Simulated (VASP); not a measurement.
Set up this calculation in VASP 6.6.1, as the native input.

* Task: single point
* Functional: PBE
* Potentials or basis: VASP PAW PBE potentials, release 64 (Ga_d, Sn_d, S)
* Cutoff: 500 eV
* k mesh: 3 × 3 × 3
* Occupations: gaussian, width 0.15 eV
* Spin: no spin polarisation
* Dipole correction: no
* Further INCAR settings: ALGO = Normal; EDIFF = 1e-06; NBANDS = 52

The structure of Ga4SnS3 lies in POSCAR:

```
Ga4SnS3
1.0
   -2.7803030909      2.7803030909      5.2309141483
    2.7803030909     -2.7803030909      5.2309141483
    2.7803030909      2.7803030909     -5.2309141483
Ga Sn S
4 1 3
Direct
    0.0000000000      0.5000000000      0.5000000000
    0.7363292017      0.7363292017      0.0000000000
    0.5000000000      0.0000000000      0.5000000000
    0.2636707983      0.2636707983      0.0000000000
    0.0000000000      0.0000000000      0.0000000000
    0.5000000000      0.5000000000      0.0000000000
    0.2500000000      0.7500000000      0.5000000000
    0.7500000000      0.2500000000      0.5000000000
```

The cell was generated, and may not be a known phase.

The input as run:

INCAR

```
SYSTEM = Ga4SnS3
  PREC = Accurate
  ENCUT = 500
  EDIFF = 1E-6
  ISMEAR = 0
  SIGMA = 0.15
  LREAL = .False.
  LASPH = .True.
  NELM = 120
  ALGO = Normal
  ISIF = 2
  LWAVE = .False.
  LCHARG = .True.
  GGA = PE
  LELF = .True.
  LVHAR = .True.
  NBANDS = 52
  GGA_COMPAT = .False.
```

KPOINTS

```
Automatic mesh
0
Gamma
  3 3 3
  0 0 0
```

Potentials or basis: VASP PAW PBE potentials, release 64 (Ga_d, Sn_d, S).

The run is started by

```bash
$ cat potpaw_PBE.64/Ga_d/POTCAR potpaw_PBE.64/Sn_d/POTCAR potpaw_PBE.64/S/POTCAR > POTCAR
$ mpirun -np 1 vasp_std > vasp.out
```

It gave:

```
Pressure               : 0.1 GPa
Largest force          : 0.009 eV/Å
Band gap on the k mesh : zero (bands 42 and 43 overlap by 1.04 eV)
```

Caveat: the k points lie up to 0.43 Å⁻¹ apart, too coarse for converged energies and pressures of a metal; spin-orbit coupling is left out, which moves the levels of the heavy elements.

Wall time 100 s on 1 thread of Intel(R) Xeon(R) Processor (Emerald Rapids) (shared host), peak memory 0.34 GiB.
